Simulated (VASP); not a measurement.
Write the native input for VASP 6.6.1 that does the following.

```yaml
Task: relaxation of cell and atoms
Functional: PBE
Potentials_or_basis: VASP PAW PBE potentials, release 64 (P)
Cutoff: 600 eV
k_mesh: 16 × 16 × 16
Occupations: gaussian, width 0.1 eV
Spin: no spin polarisation
Dipole_correction: no
Further_INCAR_settings: ALGO = Normal; EDIFF = 1e-06; IBRION = 2; EDIFFG = -0.01; NSW = 100; ISIF = 3
```

The structure of P lies in POSCAR:

```
P
1.0
   -2.0143507669      2.0143507669      4.1634088197
    2.0143507669     -2.0143507669      4.1634088197
    2.0143507669      2.0143507669     -4.1634088197
P
3
Direct
    0.3750104478      0.3750104478      0.0000000000
    0.7500000000      0.2500000000      0.5000000000
    0.6249895522      0.6249895522      0.0000000000
```

The cell was generated, and may not be a known phase.

These files were run (other wordings do the same):

INCAR

```
  ALGO = Normal
  EDIFF = 1E-6
  EDIFFG = -0.01
  ENCUT = 600
  GGA = PE
  IBRION = 2
  ISIF = 3
  ISMEAR = 0
  LASPH = T
  LCHARG = F
  LREAL = F
  LWAVE = F
  NELM = 60
  NSW = 100
  PREC = Accurate
  SIGMA = 0.1
```

KPOINTS

```
k-points
0
Gamma
  16 16 16
```

Potentials or basis: VASP PAW PBE potentials, release 64 (P).

Command:

```sh
$ cat potpaw_PBE.64/P/POTCAR > POTCAR
$ mpirun -np 1 vasp_std > vasp.out
```

It gave:

```
Relaxed volume                        : 22.30 Å³/atom
Relaxed cell                          : a = 5.082 Å, b = 5.082 Å, c = 5.082 Å, α = 133.96°, β = 133.96°, γ = 67.16°
Space group after relaxing (to 0.1 Å) : I-4m2 (No. 119)
Energy gained by relaxing             : 3.1 meV/atom
Ionic steps                           : 7
Pressure after relaxing               : 0.0 GPa
Largest force after relaxing          : 0.006 eV/Å
Band gap on the k mesh                : zero (an odd number of electrons rules out a gap without spin polarisation)
```

Caveat: an odd number of electrons without spin polarisation forces a metal; a magnetic or distorted state may lie lower.

Wall time 33 min on 1 thread of Intel Xeon 8259CL, on a shared host, peak memory 0.4 GiB.
